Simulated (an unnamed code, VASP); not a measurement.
CaAlSiH: VASP beside the unnamed code

```
Ca Al Si H
1.0
     4.08955    0.00000    0.00000
    -2.04478    3.54166    0.00000
     0.00000    0.00000    4.45758
Ca Al Si H
1 1 1 1
Direct
  0.00045 0.00091 0.00709
  0.66695 0.33390 0.46420
  0.33430 0.66859 0.56585
  0.61415 0.22830 0.06956
```

Change from the starting cell: mode 5 frozen in at +0.000 Å and mode 11 at -0.372 Å (largest displacements).

Alike in both runs: task single point; functional LDA; k mesh 9 × 9 × 8; occupations gaussian, width 0.03 eV; no spin polarisation.

|  | VASP | unnamed code |
| --- | --- | --- |
| version | VASP 6.6.1 | unnamed code |
| potentials or method | VASP PAW LDA potentials, release 64 (Ca_sv, Al, Si, H), cutoff 520 eV | scalar-relativistic, plane waves, PAW |
| valence electrons in the cell | 18 | 18 |

```csv
,VASP,unnamed code,unnamed code less VASP
gap on the k mesh at the Fermi level (eV),0.34,0.34,0.000
least direct gap on the mesh (eV),1.22,1.23,+0.005
pressure (GPa),0.4,0.3,-0.14
"traceless stress, the component that is largest in VASP (GPa)",-1.51,-1.52,-0.010
rms of the force components (eV/Å),0.236,0.235,-0.0008
```

LDA's correlation is that of Perdew and Zunger in VASP and of Perdew and Wang (1992) in the unnamed code. Atom by atom the forces differ by 0.003 eV/Å (rms over components).

Run times:

|  | VASP | unnamed code |
| --- | --- | --- |
| wall time | not given | 10 s |
| run on | 1 core | 1 thread |
| processor | Intel Xeon Platinum 8375C (Ice Lake) | Intel Xeon 6975P-C (Granite Rapids) |
| launch command | `mpirun -np 1 vasp_std > vasp.out` | `dft run input.yaml --threads 1 --pin off --max-ram 2048MiB --backend cpu --events-out ev --progress --plain --runs-dir out` |

Each run was timed once on a host shared with other jobs, which can slow it. A run may also have computed things that aren't shown. The unnamed code was a development build.
